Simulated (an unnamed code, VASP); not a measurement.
## AlN: VASP beside the unnamed code

```
Al N
1.0
     3.10672    0.00000    0.00000
    -1.55336    2.69050    0.00000
     0.00000    0.00000    4.97851
Al N
2 2
Cartesian
  0.0000 1.7937 0.0010
  1.5534 0.8968 2.4902
  0.0000 1.7937 1.9008
  1.5534 0.8968 4.3901
```

Alike in both runs: functional r2SCAN; k mesh 8 × 8 × 5; no spin polarisation.

The unnamed code relaxed the structure, and its values are those at the end. VASP's run is a single point on that final structure, the one shown.

```csv
,VASP,unnamed code
version,VASP 6.6.1,unnamed code
potentials or method,"VASP PAW PBE potentials, release 64 (Al, N)","scalar-relativistic, plane waves, PAW"
plane-wave cutoff (eV),520,500
occupations,"gaussian, width 0.01 eV",fixed
valence electrons in the cell,16,16
```

|  | VASP | unnamed code | unnamed code less VASP |
| --- | --- | --- | --- |
| gap on the k mesh at the Fermi level (eV) | 4.92 | 4.88 | -0.041 |
| least direct gap on the mesh (eV) | 4.92 | 4.88 | -0.041 |
| pressure (GPa) | -0.4 | 0.0 | +0.39 |

VASP's potentials were made for PBE, not for r2SCAN.

Cost of the runs:

- unnamed code: 17 s of wall time on 1 thread of an Intel Xeon at 2.3 GHz, started by `dft run input.yaml --threads 1 --pin off --max-ram 4096MiB --backend cpu --events-out ev --progress --plain --runs-dir out`.

Each time is that of a single run on a host shared with other jobs, which can slow it. The unnamed code's time covers its whole relaxation, of 6 steps. The unnamed code was a development build.
